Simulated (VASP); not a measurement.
Runs of VASP 6.6.1 on PrMgH. The structure is that of space group P4/mmm (No. 123), or close to it. The cells are those of the table. 

```tsv
task	cell	k mesh	cutoff (eV)	second try	gap on the mesh (eV)	pressure (GPa)
relaxation of shape and atoms at fixed volume	relaxed from a = 3.489, b = 3.489, c = 4.338 Å, 3 atoms	12 × 12 × 10	600	-	none	0.9
relaxation of cell and atoms	relaxed from a = 3.587, b = 3.587, c = 3.783 Å, 3 atoms	6 × 6 × 4	600	-	none	0.1
single point	a = 3.527, b = 3.527, c = 4.386 Å, 3 atoms	12 × 12 × 10	520	-	none	(a)
relaxation of shape and atoms at fixed volume	relaxed from a = 3.523, b = 3.523, c = 4.396 Å, 3 atoms	12 × 12 × 10	600	-	none	-0.6
single point	a = 3.494, b = 3.494, c = 4.327 Å, 3 atoms	12 × 12 × 10	520	-	none	1.2
relaxation of shape and atoms at fixed volume	relaxed from a = 3.455, b = 3.455, c = 4.279 Å, 3 atoms	12 × 12 × 10	600	-	none	2.8
single point	a = 3.460, b = 3.460, c = 4.267 Å, 3 atoms	12 × 12 × 10	520	-	none	3.1
relaxation of shape and atoms at fixed volume	relaxed from a = 3.560, b = 3.560, c = 4.443 Å, 3 atoms	12 × 12 × 10	600	-	none	-2.0
relaxation of shape and atoms at fixed volume	relaxed from a = 3.709, b = 3.709, c = 4.641 Å, 3 atoms	12 × 12 × 10	690	not_converged	none	-5.8
```

Alike in all rows: level PBE; potentials or basis VASP PAW PBE potentials, release 64 (Pr, Mg, H); no spin polarisation; smearing gaussian 0.1 eV.

Problem. Estimate the missing entries.

Solution. (a) -0.4.

Caveats: some runs use coarse meshes; spin-orbit coupling is left out, which moves the levels of the heavy elements; semilocal functionals describe open f shells poorly, which spoils levels, moments and volumes; a cell axis changed by over 15 % at a fixed basis, so the end point is rough (at least some runs); the stress differs along the axes, from 1 to 7 GPa (at least some runs).

A k mesh can miss the band edges, and the runs leave out spin-orbit coupling on Pr.

A gap of «none» marks levels without a gap at the run's occupations.

Wall times with 3 atoms in the input: PBE single point (3 runs), 3.7 to 7.4 min each on one MPI rank; PBE cell relaxation (6 runs), 8.2 to 31 min each on 1 to 4 MPI ranks. They ran on various AMD EPYC and Intel Xeon processors. Launch command of the longest: `mpirun -np 1 vasp_std > vasp.out`. This isn't a like-for-like benchmark. The hosts were shared with other jobs, which can slow a run.
